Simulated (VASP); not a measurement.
Input of a VASP 6.6.1 run:

File INCAR:

```
PREC = Accurate
ENCUT = 600
EDIFF = 1E-7
ISMEAR = 0
SIGMA = 0.15
LREAL = False
LASPH = True
NELM = 200
ALGO = Normal
ISIF = 3
LWAVE = False
LCHARG = False
GGA = PE
IBRION = 2
NSW = 36
EDIFFG = -0.08
GGA_COMPAT = False
NELMIN = 4
LMAXMIX = 6
```

Contents of KPOINTS:

```
Automatic mesh
0
Gamma
  3 3 3
```

The input POSCAR:

```
Tb2GeO
1.0
   -2.6585669800      2.6585669800      5.5239300800
    2.6585669800     -2.6585669800      5.5239300800
    2.6585669800      2.6585669800     -5.5239300800
Tb Ge O
4 2 2
Direct
    0.4893590100      0.9893590100      0.5000000000
    0.0106409900      0.5106409900      0.5000000000
    0.7393590100      0.7393590100      0.0000000000
    0.2606409900      0.2606409900      0.0000000000
    0.2500000000      0.7500000000      0.5000000000
    0.5000000000      0.5000000000      0.0000000000
    0.0000000000      0.0000000000      0.0000000000
    0.7500000000      0.2500000000      0.5000000000
```

Potentials or basis: VASP PAW PBE potentials, release 64 (Tb_3, Ge_d, O), 4f in core.

Launch:

```sh
$ cat potpaw_PBE.64/Tb_3/POTCAR potpaw_PBE.64/Ge_d/POTCAR potpaw_PBE.64/O/POTCAR > POTCAR
$ mpirun -np 1 vasp_std > vasp.out
```

(1) What does it give for the space group after relaxing (to 0.1 Å)?

(2) What does it give for the relaxed volume?

Answers

(1) I4_1/amd (No. 141).

(2) 20.08 Å³/atom.

Caveat: the k points lie up to 0.43 Å⁻¹ apart in the final cell, too coarse for converged energies and pressures of a metal; the run has no spin polarisation.

Time and hardware: the PBE cell relaxation behind this (8 atoms in its input) took 7.6 min of wall time on one MPI rank of Intel Xeon 6975P-C (Granite Rapids). The host was shared with other jobs.
